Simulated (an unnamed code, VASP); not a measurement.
# TaMo2Au2: VASP beside the unnamed code

INCAR

```
PREC = Accurate
ENCUT = 520
EDIFF = 1E-7
ISMEAR = 0
SIGMA = 0.1
LREAL = False
LASPH = True
NELM = 60
ALGO = Normal
ISIF = 2
LWAVE = False
LCHARG = False
GGA = PE
NBANDS = 38
```

The input KPOINTS:

```
regular mesh
0
Gamma
  6 6 2
```

File POSCAR:

```
TaMo2Au2
1.0
    2.0445155100     -3.3934852700      0.0000000000
    2.0445155100      3.3934852700      0.0000000000
    0.0000000000      0.0000000000      7.6191471800
Ta Mo Au
1 2 2
Direct
    0.0000000000      0.0000000000      0.5000000000
    0.0000000000      0.0000000000      0.1281477700
    0.0000000000      0.0000000000      0.8718522300
    0.0000000000      0.5000000000      0.5000000000
    0.5000000000      0.0000000000      0.5000000000
```

Input for the unnamed code:

```yaml
crystal:
  lattice:
    - [2.04451551, -3.39348527, 0.0]
    - [2.04451551, 3.39348527, 0.0]
    - [0.0, 0.0, 7.61914718]
  atoms:
    - { symbol: Ta, position: [0.0, 0.0, 0.5] }
    - { symbol: Mo, position: [0.0, 0.0, 0.12814777] }
    - { symbol: Mo, position: [0.0, 0.0, 0.87185223] }
    - { symbol: Au, position: [0.0, 0.5, 0.5] }
    - { symbol: Au, position: [0.5, 0.0, 0.5] }
basis:
  ecutwfc: 420
kpoints:
  mp_grid: { grid: [6, 6, 2] }
hamiltonian:
  xc: pbe
scf:
  occupations: { method: gaussian, width: 0.1 }
  lower_state_search: "off"
output:
  forces: true
  stress: true
  eigenvalues: true
```

Alike in both runs: task single point; functional PBE; k mesh 6 × 6 × 2; occupations gaussian, width 0.1 eV; no spin polarisation.

```csv
,VASP,unnamed code
version,VASP 6.6.1,unnamed code
potentials or method,"VASP PAW PBE potentials, release 64 (Ta_pv, Mo_sv, Au)","scalar-relativistic, plane waves, PAW"
plane-wave cutoff (eV),520,420
valence electrons in the cell,61,79
```

```csv
,VASP,unnamed code,unnamed code less VASP
gap on the k mesh at the Fermi level (eV),none,none,-
rms of the force components (eV/Å),0.431,0.123,-0.3089
```

Atom by atom the forces differ by 0.309 eV/Å (rms over components). A gap of «none» marks a metal or a gap that the smearing closes. One of these differences is far larger than is usual between the two programs; its cause wasn't traced. The functional is the same, so the differences come from potentials, cutoffs and numerics. VASP's potentials hold 61 valence electrons a cell and the unnamed code's 79, so a difference there can come from the potentials and not from the codes.

The k mesh is coarse, so the values compare programs but aren't converged. Neither program's run includes spin-orbit coupling.

Cost of the runs:

- unnamed code: 15 s of wall time on 1 thread of an Arm Neoverse N1, started by `dft run input.yaml --threads 1 --pin off --max-ram 2560MiB --backend cpu --events-out ev --progress --plain --runs-dir out`.

Each run was timed once on a shared host, so it is rough. A time includes anything else that the run computed. The unnamed code was a development build.
